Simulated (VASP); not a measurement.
# As in VASP: a series of runs, part 2 of 2

VASP 6.6.1. The steps go on from the part before.

## (4) Single point, PBE+D3(BJ) (layers slid over each other, then relaxed in part)

Contents of INCAR:

```
ALGO = Normal
DIPOL = 0.5 0.5 0.367
EDIFF = 1E-6
ENCUT = 400
GGA = PE
GGA_COMPAT = False
IDIPOL = 3
ISIF = 2
ISMEAR = 0
IVDW = 12
LASPH = True
LCHARG = False
LDIPOL = True
LREAL = False
LWAVE = False
NBANDS = 38
NELM = 120
NELMDL = -8
PREC = Accurate
SIGMA = 0.05
```

Contents of KPOINTS:

```
k-points
0
Gamma
  9 9 1
```

Contents of POSCAR:

```
As
1.0
    3.5713375816      0.0000000000      0.0000000000
   -1.7856687908      3.0928690711      0.0000000000
    0.0000000000      0.0000000000     20.2952790253
As
4
Direct
    0.3333333333      0.6666666667      0.2904862576
    0.6666666667      0.3333333334      0.2217264416
    0.0000000000      1.5000000000      0.5121928306
    0.3333333333      1.1666666666      0.4434350444
```

Potentials or basis: VASP PAW PBE potentials, release 64 (As_d).

Command:

```bash
> cat potpaw_PBE.64/As_d/POTCAR > POTCAR
> mpirun -np 1 vasp_std > vasp.out
```

OUTCAR:

```text
EDIFF = 1E-6
   ENCUT = 400
   GGA = PE
   ISIF = 2
   ISMEAR = 0
   IVDW = 12
   LASPH = True
   LREAL = False
   NELM = 120
   NELMDL = -8
   PREC = Accurate
 IVDW          = 12

 ion  position               nearest neighbor table
   1  0.333  0.667  0.290-   2 2.49   2 2.49   2 2.49
   2  0.667  0.333  0.222-   1 2.49   1 2.49   1 2.49
   3  0.000  0.500  0.512-   4 2.49   4 2.49   4 2.49
   4  0.333  0.167  0.443-   3 2.49   3 2.49   3 2.49

  LATTYP: Found a hexagonal cell.
 ALAT       =     3.5713375816
 C/A-ratio  =     5.6828229092

  Lattice vectors:

 A1 = (   3.5713375816,   0.0000000000,   0.0000000000)
 A2 = (  -1.7856687908,   3.0928690711,   0.0000000000)
 A3 = (   0.0000000000,   0.0000000000,  20.2952790253)

Analysis of symmetry for initial positions (statically):
=====================================================================
 Subroutine PRICEL returns:
 Original cell was already a primitive cell.

 Routine SETGRP: Setting up the symmetry group for a
 hexagonal supercell.

 Subroutine GETGRP returns: Found  4 space group operations
 (whereof  2 operations were pure point group operations)
 out of a pool of 24 trial point group operations.

The static configuration has the point symmetry C_1h.
 The point group associated with its full space group is C_2h.

Analysis of symmetry for dynamics (positions and initial velocities):
=====================================================================
 Subroutine PRICEL returns:
 Original cell was already a primitive cell.

 Routine SETGRP: Setting up the symmetry group for a
 hexagonal supercell.

 Subroutine GETGRP returns: Found  4 space group operations
 (whereof  2 operations were pure point group operations)
 out of a pool of 24 trial point group operations.

The dynamic configuration has the point symmetry C_1h.
 The point group associated with its full space group is C_2h.

 Subroutine INISYM returns: Found  4 space group operations
 (whereof  2 operations are pure point group operations),
 and found     1 'primitive' translations

----------------------------------------------------------------------------------------

                                     Primitive cell

  volume of cell :     224.1751

  direct lattice vectors                    reciprocal lattice vectors
     3.571337582  0.000000000  0.000000000     0.280007134  0.161662194  0.000000000
    -1.785668791  3.092869071  0.000000000     0.000000000  0.323324388  0.000000000
     0.000000000  0.000000000 20.295279025     0.000000000  0.000000000  0.049272543

  length of vectors
     3.571337582  3.571337582 20.295279025     0.323324388  0.323324388  0.049272543

  position of ions in fractional coordinates (direct lattice)
     0.333333333  0.666666667  0.290486258
     0.666666667  0.333333333  0.221726442
     0.000000000  0.500000000  0.512192831
     0.333333333  0.166666667  0.443435044

  ion indices of the primitive-cell ions
   primitive index   ion index
                 1           1
                 2           2
                 3           3
                 4           4

----------------------------------------------------------------------------------------

 KPOINTS: k-points

[... 29 lines left out ...]
  0.333333  0.000000  0.000000      2.000000
[... 16 lines left out ...]
 -0.222222 -0.444444  0.000000      4.000000
  0.444444  0.333333  0.000000      4.000000
   k-points           NKPTS =     25   k-points in BZ     NKDIM =     25   number of bands    NBANDS=     38
   number of dos      NEDOS =    301   number of ions     NIONS =      4
   total plane-waves  NPLWV =  80640
   dimension x,y,z NGX =    24 NGY =   24 NGZ =  140
   dimension x,y,z NGXF=    48 NGYF=   48 NGZF=  280
   ions per type =               4
   NGX,Y,Z   is equivalent  to a cutoff of  11.17, 11.17, 11.47 a.u.
   NGXF,Y,Z  is equivalent  to a cutoff of  22.34, 22.34, 22.94 a.u.
 SYSTEM =  unknown system
   PREC   = accura    normal or accurate (medium, high low for compatibility)
   ISTART =      0    job   : 0-new  1-cont  2-samecut
   ICHARG =      2    charge: 1-file 2-atom 10-const
   ISPIN  =      1    spin polarized calculation?
   LNONCOLLINEAR =      F non collinear calculations
   LSORBIT =      F    spin-orbit coupling
   LASPH  =      T    aspherical Exc in radial PAW
   ENCUT  =  400.0 eV  29.40 Ry    5.42 a.u.   5.82  5.82 33.10*2*pi/ulx,y,z
   NELM   =    120;   NELMIN=  2; NELMDL= -8     # of ELM steps
   EDIFF  = 0.1E-05   stopping-criterion for ELM
   LREAL  =      F    real-space projection
   EDIFFG = 0.1E-04   stopping-criterion for IOM
   NSW    =      0    number of steps for IOM
   IBRION =     -1    ionic relax: 0-MD 1-quasi-New 2-CG
   NFREE  =      0    steps in history (QN), initial steepest desc. (CG)
   ISIF   =      2    stress and relaxation
   ISYM   =      2    0-nonsym 1-usesym 2-fastsym
   POTIM  = 0.5000    time-step for ionic-motion
   TEBEG  =    0.0;   TEEND  =   0.0 temperature during run
   PSTRESS=    0.0 pullay stress
   NELECT =      60.0000    total number of electrons
   NUPDOWN=      -1.0000    fix difference up-down
   EMIN   =  10.00;   EMAX   =-10.00  energy-range for DOS
   EFERMI =   0.00;   METHOD = LEGACY
   ISMEAR =     0;   SIGMA  =   0.05  broadening in eV -4-tet -1-fermi 0-gaus
   EFERMI_NEDOS =   21; number of points for ismear=-14 and -15
   IALGO  =     38    algorithm
   IMIX   =      4    mixing-type and parameters
     AMIX     =   0.40;   BMIX     =  1.00
     AMIX_MAG =   1.60;   BMIX_MAG =  1.00
  volume/ion in A,a.u.               =      56.04       378.20
  Fermi-wavevector in a.u.,A,eV,Ry     =   1.055025  1.993708 15.144343  1.113078
  Thomas-Fermi vector in A             =   2.190208
   LORBIT       =      0    0 simple, 1 ext, 2 COOP (PROOUT), +10 PAW based schemes
   GGA     = PE    functional components
   LHFCALC =     F    Hartree Fock is set to
   AEXX    =    0.0000 exact exchange contribution
   IVDW    =    12    specifies the selected vdW correction
   LEPSILON=     F    determine dielectric tensor
   LRPA    =     F    only Hartree local field effects (RPA)
 non-spin polarized calculation
 Gauss-broadening in eV      SIGMA  =   0.05
  energy-cutoff  :      400.00
  volume of cell :      224.18
 maximum number of plane-waves:      4093
   NGX = 11   NGY = 11   NGZ = 67

 dipolmoment           0.000000      0.000000      0.000060 electrons x Angstroem

 number of electron      60.0000015 magnetization

 dipolmoment           0.000000      0.000000     -0.000260 electrons x Angstroem

 Free energy of the ion-electron system (eV)
  ---------------------------------------------------
  ext. energy  EPLUGINS =         0.00000000
  ---------------------------------------------------
  free energy    TOTEN  =       -18.64634063 eV

  energy without entropy =      -18.64634063  energy(sigma->0) =      -18.64634063

 E-fermi :  -1.4221     XC(G=0):  -4.8949

 val. band max:       -1.7742055725   @ k =   0.1111  -0.0000   0.0000
 cond. band min:      -1.0114088218   @ k =   0.3333   0.0000   0.0000
 fundamental gap:      0.7627967508
 Fermi energy:        -1.4221480918

 k-point     1 :       0.0000    0.0000    0.0000
  band No.  band energies     occupation
      1     -37.3701      2.00000
      2     -37.3689      2.00000
      3     -37.3672      2.00000
      4     -37.3659      2.00000
      5     -37.3287      2.00000
      6     -37.3275      2.00000
[... 973 lines left out ...]
     37       5.2279      0.00000
     38       5.5084      0.00000

 [... further k-points ...]

------------------------ aborting loop because EDIFF is reached ----------------------------------------

 vacuum level on the upper side and lower side of the slab       (xc-potential included)        -0.152        -0.149

 Edisp (eV)   -1.11835

 E8    (eV) :    -0.4891

  FORCE on cell =-STRESS in cart. coord.  units (eV):
  Direction    XX          YY          ZZ          XY          YZ          ZX
  --------------------------------------------------------------------------------------
  -------------------------------------------------------------------------------------
  Total       0.16364     0.34647    -0.08109    -0.15834     0.03759     0.06511
  in kB       1.16953     2.47624    -0.57957    -1.13164     0.26865     0.46532
  external pressure =        1.02 kB  Pullay stress =        0.00 kB

 VOLUME and BASIS-vectors are now :
 -----------------------------------------------------------------------------
  energy-cutoff  :      400.00
  volume of cell :      224.18
      direct lattice vectors                 reciprocal lattice vectors
     3.571337582  0.000000000  0.000000000     0.280007134  0.161662194  0.000000000
    -1.785668791  3.092869071  0.000000000     0.000000000  0.323324388  0.000000000
     0.000000000  0.000000000 20.295279025     0.000000000  0.000000000  0.049272543

 POSITION                                       TOTAL-FORCE (eV/Angst)
 -----------------------------------------------------------------------------------
     -0.00000      2.06191      5.89550        -0.004001     -0.002310      0.023532
      1.78567      1.03096      4.50000        -0.009075     -0.005240     -0.025140
     -0.89283      1.54643     10.39510         0.009075      0.005240      0.025140
      0.89283      0.51548      8.99964         0.004001      0.002310     -0.023532
 -----------------------------------------------------------------------------------
    total drift:                               -0.000031     -0.000018     -0.060003

  FREE ENERGIE OF THE ION-ELECTRON SYSTEM (eV)
  ---------------------------------------------------
  free  energy   TOTEN  =       -19.7646908336 eV

  energy  without entropy=      -19.7646908336  energy(sigma->0) =      -19.76469083

 vacuum level on the upper side and lower side of the slab         3.021         3.025
```

OSZICAR:

```text
N       E                     dE             d eps       ncg     rms          rms(c)
DAV:   1     0.616816460665E+03    0.61682E+03   -0.27244E+04  2614   0.559E+03
DAV:   2     0.902345462269E+02   -0.52658E+03   -0.50950E+03  1972   0.127E+03
DAV:   3    -0.101455260855E+02   -0.10038E+03   -0.98656E+02  2748   0.202E+02
[... 15 lines left out ...]
DAV:  19    -0.186463079135E+02   -0.12633E-04   -0.37199E-06  1866   0.112E-01    0.119E-03
DAV:  20    -0.186463230037E+02   -0.15090E-04   -0.86184E-07  1490   0.416E-02    0.698E-04
DAV:  21    -0.186463371865E+02   -0.14183E-04   -0.27680E-06  1618   0.384E-02    0.434E-04
DAV:  22    -0.186463401391E+02   -0.29526E-05   -0.74467E-07  1524   0.427E-02    0.332E-04
DAV:  23    -0.186463406323E+02   -0.49322E-06   -0.42985E-07  1300   0.163E-02
   1 F= -.19764691E+02 E0= -.19764691E+02  d E =-.332773E-24
```

It took 3.2 min on 1 thread of Intel Xeon 6975P-C (Granite Rapids), shared host; peak memory 0.32 GiB.

Results:

```
Free energy                : -19.7647 eV
Largest force              : 0.027 eV/Å
Band gap on the k mesh     : 0.76 eV (least direct gap 1.43 eV)
Dispersion energy per atom : -0.280 eV
```

Forces on the atoms (eV/Å):
```
As  -0.004 -0.002  0.024
As  -0.009 -0.005 -0.025
As   0.009  0.005  0.025
As   0.004  0.002 -0.024
```

Levels at points of the mesh, in eV from the valence-band top:
```csv
k point,band 27,band 28,band 29,band 30,band 31,band 32,band 33,band 34
"(0.00, 0.00, 0.00)",-0.43,-0.39,-0.34,-0.14,1.52,2.23,2.97,3.06
```

Caveat: the cell differs from its parent crystal (layers slid over each other, then relaxed in part).

## (5) The runs side by side

| task | potentials or basis | cell | cutoff (eV) | atoms held fixed (from 0) | gap on the mesh (eV) | largest force (eV/Å) |
| --- | --- | --- | --- | --- | --- | --- |
| single point | VASP PAW PBE potentials, release 64 (As_d) | as given, atomic positions A | 400 | - | 1.07 | 0.04 |
| relaxation of the atoms | VASP PAW PBE potentials, release 64 (As) | atoms relaxed, atomic positions B | 520 | [1] | 1.07 | - |
| single point | VASP PAW PBE potentials, release 64 (As_d) | as given, atomic positions C | 400 | - | 0.76 | 0.03 |

Alike in all rows: level PBE+D3(BJ); no spin polarisation; k mesh 9 × 9 × 1; smearing gaussian 0.05 eV.

Absolute energies hang on the potentials; compare differences alone.
